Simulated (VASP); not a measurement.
Write the native input for VASP 6.6.1 that does the following.

```yaml
Task: relaxation of cell and atoms
Functional: PBE
Potentials_or_basis: VASP PAW PBE potentials, release 64 (Y_sv, Cd, O)
Cutoff: 600 eV
k_mesh: 3 × 3 × 3
Occupations: gaussian, width 0.15 eV
Spin: no spin polarisation
Dipole_correction: no
Further_INCAR_settings: ALGO = Normal; EDIFF = 1e-07; IBRION = 2; EDIFFG = -0.08; NSW = 36; ISIF = 3
```

The structure of Y2CdO4 lies in POSCAR:

```
Y2CdO4
1.0
    0.0000000000      3.9671772600      3.9671772600
    3.9671772600      0.0000000000      3.9671772600
    3.9671772600      3.9671772600      0.0000000000
Y Cd O
2 1 4
Direct
    0.5000000000      0.5000000000      0.5000000000
    0.0000000000      0.0000000000      0.0000000000
    0.7500000000      0.7500000000      0.7500000000
    0.3523103900      0.3523103900      0.3523103900
    0.3523103900      0.3523103900      0.9430688300
    0.3523103900      0.9430688300      0.3523103900
    0.9430688300      0.3523103900      0.3523103900
```

The cell was generated, and may not be a known phase.

One way to write it, as run:

INCAR

```
SYSTEM = Y2CdO4
ALGO = Normal
EDIFF = 1E-7
EDIFFG = -0.08
ENCUT = 600
GGA = PE
GGA_COMPAT = .False.
IBRION = 2
ISIF = 3
ISMEAR = 0
LASPH = .True.
LCHARG = .False.
LREAL = .False.
LWAVE = .False.
NELM = 120
NELMIN = 4
NSW = 36
PREC = Accurate
SIGMA = 0.15
```

KPOINTS

```
k-points
0
Gamma
  3 3 3
  0 0 0
```

Potentials or basis: VASP PAW PBE potentials, release 64 (Y_sv, Cd, O).

The run is started by

```bash
$ cat potpaw_PBE.64/Y_sv/POTCAR potpaw_PBE.64/Cd/POTCAR potpaw_PBE.64/O/POTCAR > POTCAR
$ mpirun -np 1 vasp_std > vasp.out
```

Results of the run:

```yaml
Relaxed_volume: 17.78 Å³/atom
Relaxed_cell: a = 5.604 Å, b = 5.604 Å, c = 5.604 Å, α = 60.00°, β = 60.00°, γ = 60.00°
Space_group_after_relaxing_to_0.1_Å: F-43m (No. 216)
Energy_gained_by_relaxing: 1.7 meV/atom
Ionic_steps: 3
Pressure_after_relaxing: 0.5 GPa
Largest_force_after_relaxing: 0.024 eV/Å
Band_gap_on_the_k_mesh: zero (bands 29 and 30 overlap by 0.30 eV)
```

Caveat: the k points lie up to 0.46 Å⁻¹ apart in the final cell; semilocal functionals underestimate gaps, and a narrow one can read as zero.

It took 120 s on 1 thread of Intel Xeon 8481C, on a shared host, peak memory 0.36 GiB.
